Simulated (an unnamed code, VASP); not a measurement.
## ZrO2 in VASP and in the unnamed code

```
Zr O
1.0
     3.62079   -0.03054    0.03295
     0.02995    3.62033    0.06446
    -0.04300   -0.09067    5.28208
Zr O
2 4
Direct
  0.00440 0.99095 0.00147
  0.50534 0.49046 0.50147
  0.00476 0.49073 0.19422
  0.00491 0.49066 0.69422
  0.50496 0.99068 0.30872
  0.50483 0.99076 0.80872
```

Alike in both runs: functional PBE; k mesh 6 × 6 × 4; occupations gaussian, width 0.02 eV; no spin polarisation.

The unnamed code relaxed the structure, and its values are those at the end. VASP's run is a single point on that final structure, the one shown.

|  | VASP | unnamed code |
| --- | --- | --- |
| version | VASP 6.6.1 | unnamed code |
| potentials or method | VASP PAW PBE potentials, release 64 (Zr_sv, O) | scalar-relativistic, plane waves, PAW |
| plane-wave cutoff (eV) | 600 | 420 |
| valence electrons in the cell | 48 | 48 |

```csv
,VASP,unnamed code,unnamed code less VASP
gap on the k mesh at the Fermi level (eV),4.05,4.06,+0.007
least direct gap on the mesh (eV),4.13,4.13,+0.005
pressure (GPa),0.1,0.0,-0.09
rms of the force components (eV/Å),0.010,0.000,-0.0096
```

The functional is the same, so the differences come from potentials, cutoffs and numerics.

How long it took:

|  | VASP | unnamed code |
| --- | --- | --- |
| wall time | not given | 47 s |
| run on | 1 core | 2 threads |
| processor | virtual AMD Turin | Arm Neoverse V2 |
| launch command | `mpirun -np 1 vasp_std > vasp.out` | `dft run input.yaml --threads 2 --pin off --max-ram 5120MiB --backend cpu --events-out ev --progress --plain --runs-dir out` |

Each run was timed once on a shared host, so it is rough. The unnamed code's time covers its whole relaxation, of 7 steps. The unnamed code was a development build.
